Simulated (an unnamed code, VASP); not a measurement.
# Ag in VASP and in the unnamed code

```
Ag
1.0
     2.94010    0.00000    0.00000
    -1.47005    2.54620    0.00000
     0.00000    0.00000    4.76296
Ag
2
Direct
  0.19333 0.59667 0.14500
  0.80667 0.40333 0.85500
```

Change from the starting cell: shortest bond scaled by 0.58, PAW files, source dft.

Alike in both runs: task single point; functional r2SCAN; k mesh 12 × 12 × 6; occupations fermi-dirac, width 0.05 eV; no spin polarisation.

|  | VASP | unnamed code |
| --- | --- | --- |
| version | VASP 6.6.1 | unnamed code |
| potentials or method | VASP PAW PBE potentials, release 64 (Ag_sv_GW) | scalar-relativistic |
| plane-wave cutoff (eV) | 690 | 680 |
| valence electrons in the cell | 38 | 38 |

|  | VASP | unnamed code | unnamed code less VASP |
| --- | --- | --- | --- |
| pressure (GPa) | 160.1 | 157.3 | -2.84 |
| traceless stress, the component that is largest in VASP (GPa) | 170.35 | 166.54 | -3.808 |
| rms of the force components (eV/Å) | 33.825 | 33.136 | -0.6890 |

VASP's potentials were made for PBE, not for r2SCAN. Atom by atom the forces differ by 0.690 eV/Å (rms over components). Both programs put the cell under a high pressure, so it lies far from rest at this level. The functional is the same, so the differences come from potentials, cutoffs and numerics.

Noted on VASP's run: the cell as given lies far from equilibrium.

Run times:

- unnamed code: 30 s of wall time on 1 thread of an Intel Xeon Platinum 8488C (Sapphire Rapids), started by `dft run input.yaml --threads 1 --pin off --max-ram 2048MiB --backend cpu --events-out ev --progress --plain --runs-dir out`.

Each time is that of a single run on a shared host, so it is rough. A time includes anything else that the run computed. The unnamed code was a development build.
